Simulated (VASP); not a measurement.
# BaB (Pm-3m) in VASP: single point with PBE

Aim: the single point of BaB with PBE.

Everything below comes from runs of VASP 6.6.1. Logs are shortened: lines on timing, memory, paths and dates and some standing lists are left out, and cuts for length are marked.

**1. The cell of the first run**

It takes space group Pm-3m (No. 221, cubic). The conventional cell has a = 3.686 Å, b = 3.686 Å, c = 3.686 Å, α = 90.00°, β = 90.00°, γ = 90.00°. Within 4.2 Å of Ba (site symmetry m-3m) lie 8 B at 3.19 Å and 6 Ba at 3.69 Å. B (site symmetry m-3m) has 8 Ba at 3.19 Å and 6 B at 3.69 Å within 4.2 Å.

**2. Single point, PBE**

Contents of INCAR:

```
SYSTEM = BaB
PREC = Accurate
ENCUT = 500
EDIFF = 1E-6
ISMEAR = 0
SIGMA = 0.1
LREAL = .False.
LASPH = .True.
NELM = 120
ALGO = Normal
ISIF = 2
LWAVE = .False.
LCHARG = .True.
GGA = PE
LELF = .True.
LVHAR = .True.
NBANDS = 14
GGA_COMPAT = .False.
```

Contents of KPOINTS:

```
regular mesh
0
Gamma
  16 16 16
  0 0 0
```

Contents of POSCAR:

```
BaB
1.0
    3.6857254087      0.0000000000      0.0000000000
    0.0000000000      3.6857254087      0.0000000000
    0.0000000000      0.0000000000      3.6857254087
Ba B
1 1
Direct
    0.0000000000      0.0000000000      0.0000000000
    0.5000000000      0.5000000000      0.5000000000
```

Potentials or basis: VASP PAW PBE potentials, release 64 (Ba_sv, B).

On the command line:

```sh
$ cat potpaw_PBE.64/Ba_sv/POTCAR potpaw_PBE.64/B/POTCAR > POTCAR
$ mpirun -np 1 vasp_std > vasp.out
```

OUTCAR:

```text
SYSTEM = BaB
   PREC = Accurate
   ENCUT = 500
   EDIFF = 1E-6
   ISMEAR = 0
   LREAL = .False.
   LASPH = .True.
   NELM = 120
   ISIF = 2
   GGA = PE

 ion  position               nearest neighbor table
   1  0.000  0.000  0.000-   2 3.19   2 3.19   2 3.19   2 3.19   2 3.19   2 3.19   2 3.19   2 3.19

   2  0.500  0.500  0.500-   1 3.19   1 3.19   1 3.19   1 3.19   1 3.19   1 3.19   1 3.19   1 3.19

  LATTYP: Found a simple cubic cell.
 ALAT       =     3.6857254087

  Lattice vectors:

 A1 = (   3.6857254087,   0.0000000000,   0.0000000000)
 A2 = (   0.0000000000,   3.6857254087,   0.0000000000)
 A3 = (   0.0000000000,   0.0000000000,   3.6857254087)

Analysis of symmetry for initial positions (statically):
=====================================================================
 Subroutine PRICEL returns:
 Original cell was already a primitive cell.

 Routine SETGRP: Setting up the symmetry group for a
 simple cubic supercell.

 Subroutine GETGRP returns: Found 48 space group operations
 (whereof 48 operations were pure point group operations)
 out of a pool of 48 trial point group operations.

The static configuration has the point symmetry O_h .

Analysis of symmetry for dynamics (positions and initial velocities):
=====================================================================
 Subroutine PRICEL returns:
 Original cell was already a primitive cell.

 Routine SETGRP: Setting up the symmetry group for a
 simple cubic supercell.

 Subroutine GETGRP returns: Found 48 space group operations
 (whereof 48 operations were pure point group operations)
 out of a pool of 48 trial point group operations.

The dynamic configuration has the point symmetry O_h .

 Subroutine INISYM returns: Found 48 space group operations
 (whereof 48 operations are pure point group operations),
 and found     1 'primitive' translations

----------------------------------------------------------------------------------------

                                     Primitive cell

  volume of cell :      50.0690

  direct lattice vectors                    reciprocal lattice vectors
     3.685725409  0.000000000  0.000000000     0.271317011  0.000000000  0.000000000
     0.000000000  3.685725409  0.000000000     0.000000000  0.271317011  0.000000000
     0.000000000  0.000000000  3.685725409     0.000000000  0.000000000  0.271317011

  length of vectors
     3.685725409  3.685725409  3.685725409     0.271317011  0.271317011  0.271317011

  position of ions in fractional coordinates (direct lattice)
     0.000000000  0.000000000  0.000000000
     0.500000000  0.500000000  0.500000000

  ion indices of the primitive-cell ions
   primitive index   ion index
                 1           1
                 2           2

----------------------------------------------------------------------------------------

 KPOINTS: regular mesh

Automatic generation of k-mesh.
 Grid dimensions read from file:
 generate k-points for:   16   16   16

 Generating k-lattice:

  Cartesian coordinates                     Fractional coordinates (reciprocal lattice)
     0.016957313  0.000000000  0.000000000     0.062500000  0.000000000  0.000000000
     0.000000000  0.016957313  0.000000000     0.000000000  0.062500000  0.000000000
     0.000000000  0.000000000  0.016957313     0.000000000  0.000000000  0.062500000

  Length of vectors
     0.016957313  0.016957313  0.016957313

  Shift w.r.t. Gamma in fractional coordinates (k-lattice)
     0.000000000  0.000000000  0.000000000

 Subroutine IBZKPT returns following result:
 ===========================================

 Found    165 irreducible k-points:

 Following reciprocal coordinates:
            Coordinates               Weight
  0.000000  0.000000  0.000000      1.000000
  0.062500  0.000000  0.000000      6.000000
  0.125000  0.000000  0.000000      6.000000
  0.187500  0.000000  0.000000      6.000000
  0.250000  0.000000  0.000000      6.000000
  0.312500  0.000000  0.000000      6.000000
[... 16 lines left out ...]
  0.437500  0.125000  0.000000     24.000000
  0.500000  0.125000  0.000000     12.000000
 [... further k-points ...]
   k-points           NKPTS =    165   k-points in BZ     NKDIM =    165   number of bands    NBANDS=     14
   number of dos      NEDOS =    301   number of ions     NIONS =      2
   total plane-waves  NPLWV =  21952
   dimension x,y,z NGX =    28 NGY =   28 NGZ =   28
   dimension x,y,z NGXF=    56 NGYF=   56 NGZF=   56
   ions per type =               1   1
   NGX,Y,Z   is equivalent  to a cutoff of  12.63, 12.63, 12.63 a.u.
   NGXF,Y,Z  is equivalent  to a cutoff of  25.26, 25.26, 25.26 a.u.
 SYSTEM =  BaB
   PREC   = accura    normal or accurate (medium, high low for compatibility)
   ISTART =      0    job   : 0-new  1-cont  2-samecut
   ICHARG =      2    charge: 1-file 2-atom 10-const
   ISPIN  =      1    spin polarized calculation?
   LNONCOLLINEAR =      F non collinear calculations
   LSORBIT =      F    spin-orbit coupling
   LASPH  =      T    aspherical Exc in radial PAW
   ENCUT  =  500.0 eV  36.75 Ry    6.06 a.u.   6.72  6.72  6.72*2*pi/ulx,y,z
   NELM   =    120;   NELMIN=  2; NELMDL= -5     # of ELM steps
   EDIFF  = 0.1E-05   stopping-criterion for ELM
   LREAL  =      F    real-space projection
   EDIFFG = 0.1E-04   stopping-criterion for IOM
   NSW    =      0    number of steps for IOM
   IBRION =     -1    ionic relax: 0-MD 1-quasi-New 2-CG
   NFREE  =      0    steps in history (QN), initial steepest desc. (CG)
   ISIF   =      2    stress and relaxation
   ISYM   =      2    0-nonsym 1-usesym 2-fastsym
   POTIM  = 0.5000    time-step for ionic-motion
   TEBEG  =    0.0;   TEEND  =   0.0 temperature during run
   PSTRESS=    0.0 pullay stress
   NELECT =      13.0000    total number of electrons
   NUPDOWN=      -1.0000    fix difference up-down
   EMIN   =  10.00;   EMAX   =-10.00  energy-range for DOS
   EFERMI =   0.00;   METHOD = LEGACY
   ISMEAR =     0;   SIGMA  =   0.10  broadening in eV -4-tet -1-fermi 0-gaus
   EFERMI_NEDOS =   21; number of points for ismear=-14 and -15
   IALGO  =     38    algorithm
   IMIX   =      4    mixing-type and parameters
     AMIX     =   0.40;   BMIX     =  1.00
     AMIX_MAG =   1.60;   BMIX_MAG =  1.00
  volume/ion in A,a.u.               =      25.03       168.94
  Fermi-wavevector in a.u.,A,eV,Ry     =   1.044399  1.973627 14.840807  1.090769
  Thomas-Fermi vector in A             =   2.179150
   LORBIT       =      0    0 simple, 1 ext, 2 COOP (PROOUT), +10 PAW based schemes
   GGA     = PE    functional components
   LHFCALC =     F    Hartree Fock is set to
   AEXX    =    0.0000 exact exchange contribution
   IVDW    =     0    specifies the selected vdW correction
   LEPSILON=     F    determine dielectric tensor
   LRPA    =     F    only Hartree local field effects (RPA)
 non-spin polarized calculation
 Gauss-broadening in eV      SIGMA  =   0.10
  energy-cutoff  :      500.00
  volume of cell :       50.07
 maximum number of plane-waves:      1328
 NGX is ok and might be reduce to    28

 number of electron      13.0000000 magnetization

 Free energy of the ion-electron system (eV)
  ---------------------------------------------------
  ext. energy  EPLUGINS =         0.00000000
  ---------------------------------------------------
  free energy    TOTEN  =        -6.44904551 eV

  energy without entropy =       -6.43967150  energy(sigma->0) =       -6.44435851

 E-fermi :   2.9393     XC(G=0):  -9.4187

 val. band max:        2.9391976645   @ k =   0.1875   0.1250   0.0625
 cond. band min:       2.9446521437   @ k =   0.5000   0.4375   0.0000
 fundamental gap:      0.0054544792
 Fermi energy:         2.9392824783

 k-point     1 :       0.0000    0.0000    0.0000
  band No.  band energies     occupation
      1     -24.7744      2.00000
      2      -9.4222      2.00000
      3      -9.4222      2.00000
      4      -9.4222      2.00000
      5      -3.6729      2.00000
      6       3.6093      0.00000
      7       3.6093      0.00000
      8       4.8709      0.00000
      9       4.8709      0.00000
     10       4.8709      0.00000
     11       9.4027      0.00000
     12       9.6741      0.00000
     13       9.6741      0.00000
     14       9.6741      0.00000

 k-point     2 :       0.0625    0.0000    0.0000
  band No.  band energies     occupation
      1     -24.7692      2.00000
      2      -9.4907      2.00000
      3      -9.4162      2.00000
      4      -9.4162      2.00000
      5      -3.6058      2.00000
      6       3.5727      0.00000
      7       3.6376      0.00000
      8       4.8167      0.00000
      9       4.8167      0.00000
     10       4.8951      0.00000
     11       9.5291      0.00000
     12       9.6858      0.00000
     13       9.6858      0.00000
     14       9.6931      0.00000

 k-point     3 :       0.1250    0.0000    0.0000
  band No.  band energies     occupation
      1     -24.7545      2.00000
      2      -9.6777      2.00000
      3      -9.3992      2.00000
      4      -9.3992      2.00000
      5      -3.4181      2.00000
      6       3.3600      0.00000
      7       3.7206      0.00000
      8       4.6651      0.00000
      9       4.6651      0.00000
     10       5.1142      0.00000
     11       9.7275      0.00000
     12       9.7275      0.00000
     13       9.7481      0.00000
     14       9.8545      0.00000
[... 324 lines left out ...]
 k-point    23 :       0.4375    0.1250    0.0000
  band No.  band energies     occupation
      1     -24.6221      2.00000
      2     -10.7851      2.00000
      3      -9.4829      2.00000
      4      -9.2480      2.00000
      5      -1.9065      2.00000
      6       1.1241      2.00000
      7       3.4479      0.00000
      8       3.7655      0.00000
      9       4.8404      0.00000
     10       9.1767      0.00000
     11       9.3390      0.00000
     12       9.5982      0.00000
     13      10.1363      0.00000
     14      10.9144      0.00000

 k-point    24 :       0.5000    0.1250    0.0000
  band No.  band energies     occupation
      1     -24.6167      2.00000
      2     -10.8307      2.00000
      3      -9.4751      2.00000
      4      -9.2418      2.00000
      5      -1.8285      2.00000
      6       1.0121      2.00000
      7       3.4216      0.00000
      8       3.7280      0.00000
      9       4.8637      0.00000
     10       9.4291      0.00000
     11       9.4704      0.00000
     12       9.6616      0.00000
     13       9.9977      0.00000
     14      10.8069      0.00000

 [... further k-points ...]

------------------------ aborting loop because EDIFF is reached ----------------------------------------

  FORCE on cell =-STRESS in cart. coord.  units (eV):
  Direction    XX          YY          ZZ          XY          YZ          ZX
  --------------------------------------------------------------------------------------
  -------------------------------------------------------------------------------------
  Total        0.2986133      0.2986133      0.2986133     -0.0000000     -0.0000000     -0.0000000
  in kB        9.5554415      9.5554415      9.5554415     -0.0000000     -0.0000000     -0.0000000
  external PRESSURE =       9.5554415 kB  Pullay stress =       0.0000000 kB

 VOLUME and BASIS-vectors are now :
 -----------------------------------------------------------------------------
  energy-cutoff  :      500.00
  volume of cell :       50.07
      direct lattice vectors                 reciprocal lattice vectors
     3.685725409  0.000000000  0.000000000     0.271317011  0.000000000  0.000000000
     0.000000000  3.685725409  0.000000000     0.000000000  0.271317011  0.000000000
     0.000000000  0.000000000  3.685725409     0.000000000  0.000000000  0.271317011

 POSITION                                       TOTAL-FORCE (eV/Angst)
 -----------------------------------------------------------------------------------
      0.00000      0.00000      0.00000         0.000000      0.000000      0.000000
      1.84286      1.84286      1.84286         0.000000      0.000000      0.000000
 -----------------------------------------------------------------------------------
    total drift:                                0.000000      0.000000      0.000000

  FREE ENERGIE OF THE ION-ELECTRON SYSTEM (eV)
  ---------------------------------------------------
  free  energy   TOTEN  =        -6.4490455070 eV

  energy  without entropy=       -6.4396715035  energy(sigma->0) =       -6.44435851
```

Run time: 52 s. Hardware: 1 thread of Intel Xeon (Emerald Rapids), shared host; peak memory 0.25 GiB.

What came out:

```
Free energy            : -6.4490 eV
Pressure               : 1.0 GPa
Band gap on the k mesh : zero (an odd number of electrons rules out a gap without spin polarisation)
```

Levels at points of the mesh, in eV from the Fermi level:
```csv
k point,band 3,band 4,band 5,band 6,band 7,band 8,band 9,band 10
"(0.00, 0.00, 0.00)",-12.36,-12.36,-6.61,0.67,0.67,1.93,1.93,1.93
"(0.50, 0.00, 0.00)",-12.20,-12.20,-4.63,-2.23,0.65,0.65,1.64,6.68
"(0.50, 0.50, 0.00)",-13.48,-12.07,-5.66,0.17,0.17,1.75,2.11,4.22
"(0.50, 0.50, 0.50)",-13.23,-13.23,-4.22,-2.23,-2.23,-2.23,8.26,8.26
```

Caveat: spin-orbit coupling is left out, which moves the levels of the heavy elements; an odd number of electrons without spin polarisation forces a metal; a magnetic or distorted state may lie lower.
